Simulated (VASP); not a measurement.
# CsSm3 (P6_3/mmc) in VASP: relaxation of cell and atoms with PBE

Aim: the relaxation of cell and atoms of CsSm3 with PBE.

Program: VASP 6.6.1. These are calculated values, not measurements. Logs are shortened: lines on timing, memory, paths and dates and some standing lists are left out, and cuts for length are marked.

## (1) The cell of the first run

It takes space group P6_3/mmc (No. 194, hexagonal). The conventional cell has a = 5.767 Å, b = 5.767 Å, c = 10.289 Å, α = 90.00°, β = 90.00°, γ = 120.00°. Cs (site symmetry -6m2) has 11 Sm at 3.33 to 3.74 Å within 4.4 Å. Within 4.4 Å of Sm (site symmetry -6m2) lie 3 Cs at 3.33 Å and 6 Sm at 3.74 Å. Sm (site symmetry 3m) has 7 Sm at 3.39 to 3.76 Å and 4 Cs at 3.45 to 3.74 Å within 4.5 Å.

The cell was generated, and may not be a known phase.

## (2) Relaxation of cell and atoms, PBE

The input, INCAR:

```
SYSTEM = CsSm3
PREC = Accurate
ENCUT = 500
EDIFF = 1E-7
ISMEAR = 0
SIGMA = 0.1
LREAL = .FALSE.
LASPH = .TRUE.
NELM = 200
ALGO = Normal
ISIF = 3
LWAVE = .FALSE.
LCHARG = .FALSE.
GGA = PE
IBRION = 2
NSW = 100
EDIFFG = -0.01
GGA_COMPAT = .FALSE.
NELMIN = 4
LMAXMIX = 6
```

The input, KPOINTS:

```
regular mesh
0
G
  6 6 4
  0 0 0
```

The input, POSCAR:

```
CsSm3
1.0
    5.7669325400      0.0000000000      0.0000000000
   -2.8834662700      4.9943100800      0.0000000000
    0.0000000000      0.0000000000     10.2887702500
Cs Sm
2 6
Direct
    0.3333333300      0.6666666700      0.2500000000
    0.6666666700      0.3333333300      0.7500000000
    0.0000000000      0.0000000000      0.2500000000
    0.0000000000      0.0000000000      0.7500000000
    0.3333333300      0.6666666700      0.5852149700
    0.6666666700      0.3333333300      0.0852149700
    0.6666666700      0.3333333300      0.4147850300
    0.3333333300      0.6666666700      0.9147850300
```

Potentials or basis: VASP PAW PBE potentials, release 64 (Cs_sv, Sm_3), 4f in core.

Command:

```bash
> cat potpaw_PBE.64/Cs_sv/POTCAR potpaw_PBE.64/Sm_3/POTCAR > POTCAR
> mpirun -np 1 vasp_std > vasp.out
```

OUTCAR:

```text
SYSTEM = CsSm3
   PREC = Accurate
   ENCUT = 500
   EDIFF = 1E-7
   ISMEAR = 0
   LREAL = .FALSE.
   LASPH = .TRUE.
   NELM = 200
   ISIF = 3
   GGA = PE
   IBRION = 2
   NSW = 100
   EDIFFG = -0.01
   NELMIN = 4

 ion  position               nearest neighbor table
   1  0.333  0.667  0.250-   3 3.33   3 3.33   3 3.33   8 3.45   5 3.45
   2  0.667  0.333  0.750-   4 3.33   4 3.33   4 3.33   7 3.45   6 3.45
   3  0.000  0.000  0.250-   1 3.33   1 3.33   1 3.33   7 3.74   6 3.74   7 3.74   6 3.74   7 3.74
                             6 3.74
   4  0.000  0.000  0.750-   2 3.33   2 3.33   2 3.33   8 3.74   5 3.74   5 3.74   8 3.74   5 3.74
                             8 3.74
   5  0.333  0.667  0.585-   8 3.39   1 3.45   4 3.74   4 3.74   4 3.74   7 3.76   7 3.76   7 3.76

   6  0.667  0.333  0.085-   7 3.39   2 3.45   3 3.74   3 3.74   3 3.74   8 3.76   8 3.76   8 3.76

   7  0.667  0.333  0.415-   6 3.39   2 3.45   3 3.74   3 3.74   3 3.74   5 3.76   5 3.76   5 3.76

   8  0.333  0.667  0.915-   5 3.39   1 3.45   4 3.74   4 3.74   4 3.74   6 3.76   6 3.76   6 3.76

  LATTYP: Found a hexagonal cell.
 ALAT       =     5.7669325400
 C/A-ratio  =     1.7840975560

  Lattice vectors:

 A1 = (   5.7669325400,   0.0000000000,   0.0000000000)
 A2 = (  -2.8834662700,   4.9943100800,   0.0000000000)
 A3 = (   0.0000000000,   0.0000000000,  10.2887702500)

Analysis of symmetry for initial positions (statically):
=====================================================================
 Subroutine PRICEL returns:
 Original cell was already a primitive cell.

 Routine SETGRP: Setting up the symmetry group for a
 hexagonal supercell.

 Subroutine GETGRP returns: Found 24 space group operations
 (whereof 12 operations were pure point group operations)
 out of a pool of 24 trial point group operations.

The static configuration has the point symmetry D_3d.
 The point group associated with its full space group is D_6h.

Analysis of symmetry for dynamics (positions and initial velocities):
=====================================================================
 Subroutine PRICEL returns:
 Original cell was already a primitive cell.

 Routine SETGRP: Setting up the symmetry group for a
 hexagonal supercell.

 Subroutine GETGRP returns: Found 24 space group operations
 (whereof 12 operations were pure point group operations)
 out of a pool of 24 trial point group operations.

The dynamic configuration has the point symmetry D_3d.
 The point group associated with its full space group is D_6h.

 Subroutine INISYM returns: Found 24 space group operations
 (whereof 12 operations are pure point group operations),
 and found     1 'primitive' translations

----------------------------------------------------------------------------------------

                                     Primitive cell

  volume of cell :     296.3356

  direct lattice vectors                    reciprocal lattice vectors
     5.766932540  0.000000000  0.000000000     0.173402410  0.100113928  0.000000000
    -2.883466270  4.994310080  0.000000000     0.000000000  0.200227856  0.000000000
     0.000000000  0.000000000 10.288770250     0.000000000  0.000000000  0.097193345

  length of vectors
     5.766932540  5.766932539 10.288770250     0.200227856  0.200227856  0.097193345

  position of ions in fractional coordinates (direct lattice)
     0.333333330  0.666666670  0.250000000
     0.666666670  0.333333330  0.750000000
     0.000000000  0.000000000  0.250000000
     0.000000000  0.000000000  0.750000000
     0.333333330  0.666666670  0.585214970
     0.666666670  0.333333330  0.085214970
     0.666666670  0.333333330  0.414785030
     0.333333330  0.666666670  0.914785030

  ion indices of the primitive-cell ions
   primitive index   ion index
                 1           1
                 2           2
                 3           3
                 4           4
                 5           5
                 6           6
                 7           7
                 8           8

----------------------------------------------------------------------------------------

 KPOINTS: regular mesh

Automatic generation of k-mesh.
 Grid dimensions read from file:
 generate k-points for:    6    6    4

 Generating k-lattice:

  Cartesian coordinates                     Fractional coordinates (reciprocal lattice)
     0.028900402  0.016685655  0.000000000     0.166666667  0.000000000  0.000000000
     0.000000000  0.033371309  0.000000000     0.000000000  0.166666667  0.000000000
     0.000000000  0.000000000  0.024298336     0.000000000  0.000000000  0.250000000

  Length of vectors
     0.033371309  0.033371309  0.024298336

  Shift w.r.t. Gamma in fractional coordinates (k-lattice)
     0.000000000  0.000000000  0.000000000

 Subroutine IBZKPT returns following result:
 ===========================================

 Found     21 irreducible k-points:

 Following reciprocal coordinates:
            Coordinates               Weight
  0.000000  0.000000  0.000000      1.000000
  0.166667  0.000000  0.000000      6.000000
  0.333333  0.000000  0.000000      6.000000
  0.500000  0.000000  0.000000      3.000000
  0.166667  0.166667  0.000000      6.000000
  0.333333  0.166667  0.000000     12.000000
[... 13 lines left out ...]
  0.333333  0.166667  0.500000     12.000000
  0.333333  0.333333  0.500000      2.000000
   k-points           NKPTS =     21   k-points in BZ     NKDIM =     21   number of bands    NBANDS=     50
   number of dos      NEDOS =    301   number of ions     NIONS =      8
   total plane-waves  NPLWV = 141120
   dimension x,y,z NGX =    42 NGY =   42 NGZ =   80
   dimension x,y,z NGXF=    84 NGYF=   84 NGZF=  160
   ions per type =               2   6
   NGX,Y,Z   is equivalent  to a cutoff of  12.11, 12.11, 12.93 a.u.
   NGXF,Y,Z  is equivalent  to a cutoff of  24.22, 24.22, 25.85 a.u.
 SYSTEM =  CsSm3
   PREC   = accura    normal or accurate (medium, high low for compatibility)
   ISTART =      0    job   : 0-new  1-cont  2-samecut
   ICHARG =      2    charge: 1-file 2-atom 10-const
   ISPIN  =      1    spin polarized calculation?
   LNONCOLLINEAR =      F non collinear calculations
   LSORBIT =      F    spin-orbit coupling
   LASPH  =      T    aspherical Exc in radial PAW
   ENCUT  =  500.0 eV  36.75 Ry    6.06 a.u.  10.51 10.51 18.76*2*pi/ulx,y,z
   NELM   =    200;   NELMIN=  4; NELMDL= -5     # of ELM steps
   EDIFF  = 0.1E-06   stopping-criterion for ELM
   LREAL  =      F    real-space projection
   EDIFFG = -.1E-01   stopping-criterion for IOM
   NSW    =    100    number of steps for IOM
   IBRION =      2    ionic relax: 0-MD 1-quasi-New 2-CG
   NFREE  =      1    steps in history (QN), initial steepest desc. (CG)
   ISIF   =      3    stress and relaxation
   ISYM   =      2    0-nonsym 1-usesym 2-fastsym
   POTIM  = 0.5000    time-step for ionic-motion
   TEBEG  =    0.0;   TEEND  =   0.0 temperature during run
   PSTRESS=    0.0 pullay stress
   NELECT =      84.0000    total number of electrons
   NUPDOWN=      -1.0000    fix difference up-down
   EMIN   =  10.00;   EMAX   =-10.00  energy-range for DOS
   EFERMI =   0.00;   METHOD = LEGACY
   ISMEAR =     0;   SIGMA  =   0.10  broadening in eV -4-tet -1-fermi 0-gaus
   EFERMI_NEDOS =   21; number of points for ismear=-14 and -15
   IALGO  =     38    algorithm
   IMIX   =      4    mixing-type and parameters
     AMIX     =   0.40;   BMIX     =  1.00
     AMIX_MAG =   1.60;   BMIX_MAG =  1.00
  volume/ion in A,a.u.               =      37.04       249.97
  Fermi-wavevector in a.u.,A,eV,Ry     =   1.075408  2.032227 15.735174  1.156503
  Thomas-Fermi vector in A             =   2.211264
   LORBIT       =      0    0 simple, 1 ext, 2 COOP (PROOUT), +10 PAW based schemes
   GGA     = PE    functional components
   LHFCALC =     F    Hartree Fock is set to
   AEXX    =    0.0000 exact exchange contribution
   IVDW    =     0    specifies the selected vdW correction
   LEPSILON=     F    determine dielectric tensor
   LRPA    =     F    only Hartree local field effects (RPA)
 conjugate gradient relaxation of ions
 non-spin polarized calculation
 Gauss-broadening in eV      SIGMA  =   0.10
  energy-cutoff  :      500.00
  volume of cell :      296.34
 maximum number of plane-waves:      7552
   NGX = 21   NGY = 21   NGZ = 37

--------------------------------------- Ionic step        1  -------------------------------------------

 number of electron      84.0000001 magnetization

 Free energy of the ion-electron system (eV)
  ---------------------------------------------------
  ext. energy  EPLUGINS =         0.00000000
  ---------------------------------------------------
  free energy    TOTEN  =       -23.23740096 eV

  energy without entropy =      -23.16064406  energy(sigma->0) =      -23.19902251

------------------------ aborting loop because EDIFF is reached ----------------------------------------

  FORCE on cell =-STRESS in cart. coord.  units (eV):
  Direction    XX          YY          ZZ          XY          YZ          ZX
  --------------------------------------------------------------------------------------
  -------------------------------------------------------------------------------------
  Total        3.6306269      3.6306269     -1.2699056     -0.0000000      0.0000000      0.0000000
  in kB       19.6294604     19.6294604     -6.8659111     -0.0000000      0.0000000      0.0000000
  external PRESSURE =      10.7976699 kB  Pullay stress =       0.0000000 kB
[... 195 lines left out ...]
  energy  without entropy=      -23.3123102480  energy(sigma->0) =      -23.35024049

--------------------------------------- Ionic step        6  -------------------------------------------

 number of electron      83.9999992 magnetization

 Free energy of the ion-electron system (eV)
  ---------------------------------------------------
  ext. energy  EPLUGINS =         0.00000000
  ---------------------------------------------------
  free energy    TOTEN  =       -23.38856672 eV

  energy without entropy =      -23.31324849  energy(sigma->0) =      -23.35090761

 E-fermi :   2.7368     XC(G=0):  -9.1336

 val. band max:        2.7316894041   @ k =   0.1667   0.0000   0.0000
 cond. band min:       2.7417887764   @ k =   0.1667   0.0000   0.2500
 fundamental gap:      0.0100993723
 Fermi energy:         2.7368374887

 k-point     1 :       0.0000    0.0000    0.0000
  band No.  band energies     occupation
      1     -38.9509      2.00000
      2     -38.9504      2.00000
      3     -38.7109      2.00000
      4     -38.6901      2.00000
      5     -38.6688      2.00000
      6     -38.6477      2.00000
[... 1137 lines left out ...]
  FREE ENERGIE OF THE ION-ELECTRON SYSTEM (eV)
  ---------------------------------------------------
  free  energy   TOTEN  =       -23.3885667250 eV

  energy  without entropy=      -23.3132484851  energy(sigma->0) =      -23.35090761

 reached required accuracy - stopping structural energy minimisation
```

It took 15 min on 1 thread of AMD EPYC 9R45 (Zen 5), shared host; peak memory 0.52 GiB.

What came out:

```yaml
Free_energy: -23.3886 eV
Relaxed_volume: 38.95 Å³/atom
Relaxed_cell: a = 5.986 Å, b = 5.986 Å, c = 10.040 Å, α = 90.00°, β = 90.00°, γ = 120.00°
Space_group_after_relaxing_to_0.1_Å: P6_3/mmc (No. 194)
Energy_gained_by_relaxing: 18.9 meV/atom
Ionic_steps: 6
Pressure_after_relaxing: 0.0 GPa
Largest_force_after_relaxing: 0.009 eV/Å
Band_gap_on_the_k_mesh: zero (bands 42 and 43 overlap by 0.21 eV)
```

Forces in eV/Å, atoms in the order of the input:
```
Cs   0.000  0.000  0.000
Cs   0.000  0.000  0.000
Sm   0.000  0.000  0.000
Sm   0.000  0.000  0.000
Sm   0.000  0.000  0.009
Sm   0.000  0.000  0.009
Sm   0.000  0.000 -0.009
Sm   0.000  0.000 -0.009
```

Step by step:
| step | energy change (eV) | largest force (eV/Å) | pressure (GPa) | volume (Å³) |
| --- | --- | --- | --- | --- |
| 1 | 0.0000 | 0.0785 | 1.08 | 296.34 |
| 2 | -0.1187 | 0.0091 | 0.26 | 307.08 |
| 3 | -0.1433 | 0.0847 | -0.33 | 316.09 |
| 4 | -0.1438 | 0.0751 | -0.26 | 314.92 |
| 5 | -0.1508 | 0.0246 | -0.07 | 312.33 |
| 6 | -0.1512 | 0.0095 | -0.01 | 311.59 |

Final structure:
```yaml
crystal:
  lattice:
    - [5.98629, 0.00000, 0.00000]
    - [-2.99314, 5.18428, 0.00000]
    - [0.00000, 0.00000, 10.04023]
  atoms:
    - { symbol: Cs, position: [0.33333, 0.66667, 0.25000] }
    - { symbol: Cs, position: [0.66667, 0.33333, 0.75000] }
    - { symbol: Sm, position: [0.00000, 0.00000, 0.25000] }
    - { symbol: Sm, position: [0.00000, 0.00000, 0.75000] }
    - { symbol: Sm, position: [0.33333, 0.66667, 0.58507] }
    - { symbol: Sm, position: [0.66667, 0.33333, 0.08507] }
    - { symbol: Sm, position: [0.66667, 0.33333, 0.41493] }
    - { symbol: Sm, position: [0.33333, 0.66667, 0.91493] }
```

Caveat: spin-orbit coupling is left out, which moves the levels of the heavy elements; the 4f electrons are frozen in the core, so they carry no moment and show no levels.
